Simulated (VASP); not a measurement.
# TiC (Fm-3m) in VASP: further runs

Runs on TiC. Level: PBE. Tasks: single point, relaxation of cell and atoms.

Program: VASP 6.6.1. These are calculated values, not measurements. Logs are shortened: lines on timing, memory, paths and dates and some standing lists are left out, and cuts for length are marked.

## 1. The cell of the first run

It takes space group Fm-3m (No. 225, cubic). Conventional cell: a = 4.333 Å, b = 4.333 Å, c = 4.333 Å, α = 90.00°, β = 90.00°, γ = 90.00°. Within 2.9 Å of Ti (site symmetry m-3m) lie 6 C at 2.17 Å. C (site symmetry m-3m) has 6 Ti at 2.17 Å within 2.9 Å.

## 2. Single point, PBE

INCAR reads:

```
SYSTEM = TiC
ALGO = Normal
EDIFF = 1E-7
ENCUT = 520
GGA = PE
ISIF = 2
ISMEAR = 0
LASPH = .True.
LCHARG = .True.
LELF = .True.
LREAL = .False.
LVHAR = .True.
LWAVE = .False.
NBANDS = 42
NELM = 80
PREC = Accurate
SIGMA = 0.1
```

KPOINTS reads:

```
k-points
0
Gamma
  8 8 8
  0 0 0
```

POSCAR reads:

```
TiC
1.0
    4.3327798707      0.0000000000      0.0000000000
    0.0000000000     -4.3327798707      0.0000000000
    0.0000000000      0.0000000000     -4.3327798707
Ti C
4 4
Direct
    0.0000000000      0.0000000000      0.0000000000
    0.5000000000      0.5000000000      0.0000000000
    0.5000000000      0.0000000000      0.5000000000
    0.0000000000      0.5000000000      0.5000000000
    0.5000000000      0.0000000000      0.0000000000
    0.0000000000      0.5000000000      0.0000000000
    0.0000000000      0.0000000000      0.5000000000
    0.5000000000      0.5000000000      0.5000000000
```

Potentials or basis: VASP PAW PBE potentials, release 64 (Ti_sv, C).

Started as:

```bash
$ cat potpaw_PBE.64/Ti_sv/POTCAR potpaw_PBE.64/C/POTCAR > POTCAR
$ mpirun -np 1 vasp_std > vasp.out
```

OUTCAR:

```text
SYSTEM = TiC
   EDIFF = 1E-7
   ENCUT = 520
   GGA = PE
   ISIF = 2
   ISMEAR = 0
   LASPH = .True.
   LREAL = .False.
   NELM = 80
   PREC = Accurate

 ion  position               nearest neighbor table
   1  0.000  0.000  0.000-   5 2.17   6 2.17   7 2.17   7 2.17   6 2.17   5 2.17
   2  0.500  0.500  0.000-   5 2.17   6 2.17   8 2.17   8 2.17   5 2.17   6 2.17
   3  0.500  0.000  0.500-   5 2.17   7 2.17   8 2.17   5 2.17   8 2.17   7 2.17
   4  0.000  0.500  0.500-   6 2.17   7 2.17   8 2.17   6 2.17   7 2.17   8 2.17
   5  0.500  0.000  0.000-   1 2.17   2 2.17   3 2.17   3 2.17   2 2.17   1 2.17
   6  0.000  0.500  0.000-   1 2.17   2 2.17   4 2.17   4 2.17   1 2.17   2 2.17
   7  0.000  0.000  0.500-   1 2.17   3 2.17   4 2.17   1 2.17   4 2.17   3 2.17
   8  0.500  0.500  0.500-   2 2.17   3 2.17   4 2.17   2 2.17   3 2.17   4 2.17

  LATTYP: Found a simple cubic cell.
 ALAT       =     4.3327798707

  Lattice vectors:

 A1 = (   4.3327798707,   0.0000000000,   0.0000000000)
 A2 = (   0.0000000000,  -4.3327798707,   0.0000000000)
 A3 = (   0.0000000000,   0.0000000000,  -4.3327798707)

Analysis of symmetry for initial positions (statically):
=====================================================================
 Subroutine PRICEL returns following result:

  LATTYP: Found a face centered cubic cell.
 ALAT       =     4.3327798707

  Lattice vectors:

 A1 = (   2.1663899353,   2.1663899353,   0.0000000000)
 A2 = (   2.1663899353,   0.0000000000,  -2.1663899353)
 A3 = (   0.0000000000,   2.1663899353,  -2.1663899353)

   4 primitive cells build up your supercell.

 Routine SETGRP: Setting up the symmetry group for a
 simple cubic supercell.

 Subroutine GETGRP returns: Found 48 space group operations
 (whereof 48 operations were pure point group operations)
 out of a pool of 48 trial point group operations.

The static configuration has the point symmetry O_h .

Analysis of symmetry for dynamics (positions and initial velocities):
=====================================================================
 Subroutine PRICEL returns following result:

  LATTYP: Found a face centered cubic cell.
 ALAT       =     4.3327798707

  Lattice vectors:

 A1 = (   2.1663899353,   2.1663899353,   0.0000000000)
 A2 = (   2.1663899353,   0.0000000000,  -2.1663899353)
 A3 = (   0.0000000000,   2.1663899353,  -2.1663899353)

[... 112 lines left out ...]
   NSW    =      0    number of steps for IOM
   IBRION =     -1    ionic relax: 0-MD 1-quasi-New 2-CG
   NFREE  =      0    steps in history (QN), initial steepest desc. (CG)
   ISIF   =      2    stress and relaxation
   ISYM   =      2    0-nonsym 1-usesym 2-fastsym
   POTIM  = 0.5000    time-step for ionic-motion
   TEBEG  =    0.0;   TEEND  =   0.0 temperature during run
   PSTRESS=    0.0 pullay stress
   NELECT =      64.0000    total number of electrons
   NUPDOWN=      -1.0000    fix difference up-down
   EMIN   =  10.00;   EMAX   =-10.00  energy-range for DOS
   EFERMI =   0.00;   METHOD = LEGACY
   ISMEAR =     0;   SIGMA  =   0.10  broadening in eV -4-tet -1-fermi 0-gaus
   EFERMI_NEDOS =   21; number of points for ismear=-14 and -15
   IALGO  =     38    algorithm
   IMIX   =      4    mixing-type and parameters
     AMIX     =   0.40;   BMIX     =  1.00
     AMIX_MAG =   1.60;   BMIX_MAG =  1.00
  volume/ion in A,a.u.               =      10.17        68.61
  Fermi-wavevector in a.u.,A,eV,Ry     =   1.511361  2.856058 31.078590  2.284212
  Thomas-Fermi vector in A             =   2.621428
   LORBIT       =      0    0 simple, 1 ext, 2 COOP (PROOUT), +10 PAW based schemes
   GGA     = PE    functional components
   LHFCALC =     F    Hartree Fock is set to
   AEXX    =    0.0000 exact exchange contribution
   IVDW    =     0    specifies the selected vdW correction
   LEPSILON=     F    determine dielectric tensor
   LRPA    =     F    only Hartree local field effects (RPA)
 non-spin polarized calculation
 Gauss-broadening in eV      SIGMA  =   0.10
  energy-cutoff  :      520.00
  volume of cell :       81.34
 maximum number of plane-waves:      2272
   NGX = 17   NGY = 17   NGZ = 17

 number of electron      64.0000027 magnetization

 Free energy of the ion-electron system (eV)
  ---------------------------------------------------
  ext. energy  EPLUGINS =         0.00000000
  ---------------------------------------------------
  free energy    TOTEN  =       -74.84362920 eV

  energy without entropy =      -74.83927837  energy(sigma->0) =      -74.84145378

 E-fermi :   9.4218     XC(G=0): -12.6929

 val. band max:        9.3985144372   @ k =   0.2500   0.0000   0.0000
 cond. band min:       9.5522962988   @ k =   0.1250   0.0000   0.0000
 fundamental gap:      0.1537818616
 Fermi energy:         9.4217883888

 k-point     1 :       0.0000    0.0000    0.0000
  band No.  band energies     occupation
      1     -47.1901      2.00000
      2     -47.0936      2.00000
      3     -47.0936      2.00000
      4     -47.0936      2.00000
      5     -23.6476      2.00000
      6     -23.6476      2.00000
[... 1069 lines left out ...]
     41      13.1220      0.00000
     42      13.1322      0.00000

 [... further k-points ...]

------------------------ aborting loop because EDIFF is reached ----------------------------------------

  FORCE on cell =-STRESS in cart. coord.  units (eV):
  Direction    XX          YY          ZZ          XY          YZ          ZX
  --------------------------------------------------------------------------------------
  -------------------------------------------------------------------------------------
  Total        0.1204372      0.1204372      0.1204372     -0.0000000     -0.0000000     -0.0000000
  in kB        2.3723101      2.3723101      2.3723101     -0.0000000     -0.0000000     -0.0000000
  external PRESSURE =       2.3723101 kB  Pullay stress =       0.0000000 kB

 VOLUME and BASIS-vectors are now :
 -----------------------------------------------------------------------------
  energy-cutoff  :      520.00
  volume of cell :       81.34
      direct lattice vectors                 reciprocal lattice vectors
     4.332779871  0.000000000  0.000000000     0.230798709  0.000000000  0.000000000
     0.000000000 -4.332779871  0.000000000     0.000000000 -0.230798709  0.000000000
     0.000000000  0.000000000 -4.332779871     0.000000000  0.000000000 -0.230798709

 POSITION                                       TOTAL-FORCE (eV/Angst)
 -----------------------------------------------------------------------------------
      0.00000      0.00000      0.00000        -0.000000     -0.000000      0.000000
      2.16639     -2.16639      0.00000        -0.000000      0.000000     -0.000000
      2.16639      0.00000     -2.16639        -0.000000      0.000000     -0.000000
      0.00000     -2.16639     -2.16639         0.000000     -0.000000      0.000000
      2.16639      0.00000      0.00000         0.000000      0.000000     -0.000000
      0.00000     -2.16639      0.00000         0.000000      0.000000     -0.000000
      0.00000      0.00000     -2.16639         0.000000      0.000000     -0.000000
      2.16639     -2.16639     -2.16639         0.000000      0.000000     -0.000000
 -----------------------------------------------------------------------------------
    total drift:                                0.000000      0.000000      0.000000

  FREE ENERGIE OF THE ION-ELECTRON SYSTEM (eV)
  ---------------------------------------------------
  free  energy   TOTEN  =       -74.8436292013 eV

  energy  without entropy=      -74.8392783650  energy(sigma->0) =      -74.84145378
```

stdout:

```text
POSCAR found type information on POSCAR TiC
 POSCAR found :  2 types and       8 ions
 scaLAPACK will be used
 LDA part: xc-table for (Slater+PW92), standard interpolation
 POSCAR, INCAR and KPOINTS ok, starting setup
 FFT: planning ... GRIDC
 FFT: planning ... GRID_SOFT
 FFT: planning ... GRID
 WAVECAR not read
 entering main loop
```

Wall time 49 s (1 thread of Intel Xeon 6975P-C (Granite Rapids), shared host); peak memory 0.23 GiB.

What came out:

```yaml
Free_energy: -74.8436 eV
Pressure: 0.2 GPa
Band_gap_on_the_k_mesh: zero (bands 32 and 33 overlap by 0.79 eV)
```

Levels at points of the mesh, in eV from the Fermi level:
| k point | band 30 | band 31 | band 32 | band 33 | band 34 | band 35 |
| --- | --- | --- | --- | --- | --- | --- |
| (0.00, 0.00, 0.00) | -0.06 | -0.06 | -0.06 | 0.67 | 0.67 | 0.67 |
| (0.50, 0.00, 0.00) | -0.61 | -0.42 | -0.42 | -0.42 | -0.42 | 2.17 |
| (0.50, 0.50, 0.00) | -2.58 | -2.58 | -2.58 | 2.13 | 2.13 | 2.13 |
| (0.50, 0.50, 0.50) | -2.91 | -2.91 | -2.91 | 2.89 | 2.89 | 2.89 |

## 3. Relaxation of cell and atoms, PBE

INCAR reads:

```
PREC     = Accurate       # precision mode
ENCUT    = 600            # plane-wave cutoff, eV
EDIFF    = 1E-6           # SCF threshold, eV
ISMEAR   = 0              # smearing method
SIGMA    = 0.1            # smearing width, eV
LREAL    = F              # projectors in reciprocal space
LASPH    = T              # aspherical terms in the spheres
NELM     = 60             # most SCF steps
ALGO     = Normal         # electronic algorithm
ISIF     = 3              # what is computed and relaxed
LWAVE    = F              # write WAVECAR
LCHARG   = F              # write CHGCAR
GGA      = PE             # functional
IBRION   = 2              # ionic algorithm
NSW      = 80             # ionic steps
EDIFFG   = -0.015         # ionic threshold
```

KPOINTS reads:

```
regular mesh
0
Gamma
  8 8 8
```

POSCAR is that of step 2.

Potentials or basis: VASP PAW PBE potentials, release 64 (Ti_sv, C).

Started as:

```bash
$ cat potpaw_PBE.64/Ti_sv/POTCAR potpaw_PBE.64/C/POTCAR > POTCAR
$ mpirun -np 1 vasp_std > vasp.out
```

It took 57 s on 1 thread of Intel Xeon 6975P-C (Granite Rapids), shared host; peak memory 0.26 GiB.

Results (log left out):

| Item | Value |
| --- | --- |
| Free energy | -74.8459 eV |
| Pressure after relaxing | 0.1 GPa |
| Band gap on the k mesh | zero (bands 32 and 33 overlap by 0.79 eV) |

Final structure:
```
CELL_PARAMETERS angstrom
4.33278 0.00000 0.00000
0.00000 -4.33278 0.00000
0.00000 0.00000 -4.33278
ATOMIC_POSITIONS crystal
Ti 0.00000 0.00000 0.00000
Ti 0.50000 0.50000 0.00000
Ti 0.50000 0.00000 0.50000
Ti 0.00000 0.50000 0.50000
C 0.50000 0.00000 0.00000
C 0.00000 0.50000 0.00000
C 0.00000 0.00000 0.50000
C 0.50000 0.50000 0.50000
```

Levels at points of the mesh, in eV from the Fermi level:
| k point | band 29 | band 30 | band 31 | band 32 | band 33 | band 34 | band 35 | band 36 |
| --- | --- | --- | --- | --- | --- | --- | --- | --- |
| (0.00, 0.00, 0.00) | -0.06 | -0.06 | -0.06 | -0.06 | 0.67 | 0.67 | 0.67 | 1.66 |
| (0.50, 0.00, 0.00) | -0.61 | -0.61 | -0.42 | -0.42 | -0.42 | -0.42 | 2.17 | 2.17 |
| (0.50, 0.50, 0.00) | -2.58 | -2.58 | -2.58 | -2.58 | 2.13 | 2.13 | 2.13 | 2.13 |
| (0.50, 0.50, 0.50) | -2.91 | -2.91 | -2.91 | -2.91 | 2.89 | 2.89 | 2.89 | 2.89 |

Caveat: the relaxation stopped at its first step, so nothing moved.

The gap in the log of VASP goes by the Fermi energy; the results here count the filled bands.